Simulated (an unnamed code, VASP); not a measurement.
## Two plane-wave programs on CaBiCl3

```
CELL_PARAMETERS angstrom
5.05997 0.00000 0.00000
0.00000 5.05997 0.00000
0.00000 0.00000 5.05997
ATOMIC_POSITIONS crystal
Ca 0.00000 0.00000 0.00000
Bi 0.50000 0.50000 0.50000
Cl 0.00000 0.50000 0.50000
Cl 0.50000 0.00000 0.50000
Cl 0.50000 0.50000 0.00000
```

Alike in both runs: task relaxation of cell and atoms; functional PBE; k mesh 4 × 4 × 4; occupations gaussian, width 0.1 eV; no spin polarisation.

|  | VASP | unnamed code |
| --- | --- | --- |
| version | VASP 6.6.1 | unnamed code |
| potentials or method | VASP PAW PBE potentials, release 64 (Ca_sv, Bi_d, Cl), cutoff 600 eV | scalar-relativistic, plane waves, PAW |
| valence electrons in the cell | 46 | 46 |

|  | VASP | unnamed code | unnamed code less VASP |
| --- | --- | --- | --- |
| gap on the k mesh at the Fermi level, each at its own relaxed structure (eV) | none | none | - |
| relaxed volume (Å³/atom) | 35.90 | 35.73 | -0.165 |
| relaxed length of the cell vector where the two differ most in proportion (Å) | 5.641 | 5.632 | -0.0087 |

A gap of «none» marks a metal or a gap that the smearing closes.

Spin-orbit coupling is off throughout. Noted on VASP's run: the volume moved by over 15 %.

Run times:

|  | VASP | unnamed code |
| --- | --- | --- |
| wall time | not given | 19 s |
| run on | 1 core | 1 thread |
| processor | Intel Xeon 6975P-C (Granite Rapids) | Arm Neoverse V1 |
| launch command | `mpirun -np 1 vasp_std > vasp.out` | `dft run input.yaml --threads 1 --pin off --max-ram 2560MiB --backend cpu --events-out ev --progress --plain --runs-dir out` |

Each run was timed once on a shared host, so it is rough. The unnamed code's time covers its whole relaxation, of 6 steps. The unnamed code was a development build. These times show the scale of the cost.
